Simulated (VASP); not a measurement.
Si: electric field gradients with PBE

Si:

```
Si
1.0
    -1.55676    1.55676    1.55676
     1.55676   -1.55676    1.55676
     1.55676    1.55676   -1.55676
Si
1
Cartesian
  0.0000 0.0000 0.0000
```

This cell differs from its parent crystal: volume scaled by 1.03.

```
Program                : VASP 6.6.1
Task                   : electric field gradients
Functional             : PBE
Potentials or basis    : VASP PAW PBE potentials, release 64 (Si)
Cutoff                 : 520 eV
k mesh                 : 18 × 18 × 18
Occupations            : fermi-dirac, width 0.05 eV
Spin                   : no spin polarisation
Dipole correction      : no
Further INCAR settings : ALGO = Normal; EDIFF = 1e-08; NBANDS = 8
```

```yaml
Pressure: -2.6 GPa
Band_gap_on_the_k_mesh: zero (band 2 reaches 20.49 eV, above the bottom of band 3 at 5.56 eV)
```

Levels at points of the mesh, in eV from the Fermi level:
| k point | band 1 | band 2 | band 3 | band 4 | band 5 |
| --- | --- | --- | --- | --- | --- |
| (0.00, 0.00, 0.00) | -13.92 | 11.01 | 11.01 | 11.01 | 12.42 |
| (0.50, 0.00, 0.00) | -6.81 | -6.29 | 5.31 | 7.61 | 7.92 |
| (0.50, 0.50, 0.50) | -0.46 | -0.46 | -0.46 | 0.84 | 2.49 |

Wall time 27 s on 1 thread of Intel Xeon 6975P-C (shared host), peak memory 0.13 GiB.

Caveat: without QUAD_EFG the Cq values of the log hold for a quadrupole moment of 1 mb, not for the nuclei.
